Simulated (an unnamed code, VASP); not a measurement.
**Al2Ni: VASP beside the unnamed code**

```
Al Ni
1.0
     2.75869   -0.00023    0.00059
     0.00307    4.98109   -0.01309
     0.00024   -0.01512    6.08881
Al Ni
4 2
Cartesian
  2.7602 1.6124 4.2197
  1.3830 4.1029 4.2129
  1.3796 0.8628 1.8635
  2.7599 3.3531 1.8572
  2.7589 -0.0003 0.0006
  1.3806 2.4904 -0.0063
```

Change from the starting cell: cell x2, atoms moved at random (sigma 0.05 Å) and cell strained at random (1.5 %), then relaxed without symmetry.

Alike in both runs: functional PBE; k mesh 8 × 4 × 4; occupations gaussian, width 0.2 eV; no spin polarisation.

The unnamed code relaxed the structure, and its values are those at the end. VASP's run is a single point on that final structure, the one shown.

```csv
,VASP,unnamed code
version,VASP 6.6.1,unnamed code
potentials or method,"VASP PAW PBE potentials, release 64 (Al, Ni), cutoff 520 eV","scalar-relativistic, plane waves, PAW"
valence electrons in the cell,32,48
```

VASP gave:

* gap on the k mesh at the Fermi level (eV): none
* pressure (GPa): 0.1
* rms of the force components (eV/Å): 0.006

Problem. Which values does the unnamed code return?

Solution. gap on the k mesh at the Fermi level (eV): none; pressure (GPa): 0.0; rms of the force components (eV/Å): 0.005.

A gap of «none» marks a metal or a gap that the smearing closes. The functional is the same, so the differences come from potentials, cutoffs and numerics. VASP's potentials hold 32 valence electrons a cell and the unnamed code's 48, so a difference there can come from the potentials and not from the codes.

Cost of the runs:

|  | VASP | unnamed code |
| --- | --- | --- |
| wall time | not given | 78 s |
| run on | 1 core | 1 thread |
| processor | Intel Xeon Platinum 8488C (Sapphire Rapids) | Intel Xeon at 2.7 GHz |
| launch command | `mpirun -np 1 vasp_std > vasp.out` | `dft run input.yaml --threads 1 --pin off --max-ram 2560MiB --backend cpu --events-out ev --progress --plain --runs-dir out` |

Each run was timed once on a host shared with other jobs, which can slow it. The unnamed code's time covers its whole relaxation, of 5 steps. The unnamed code was a development build. These times show the scale of the cost.
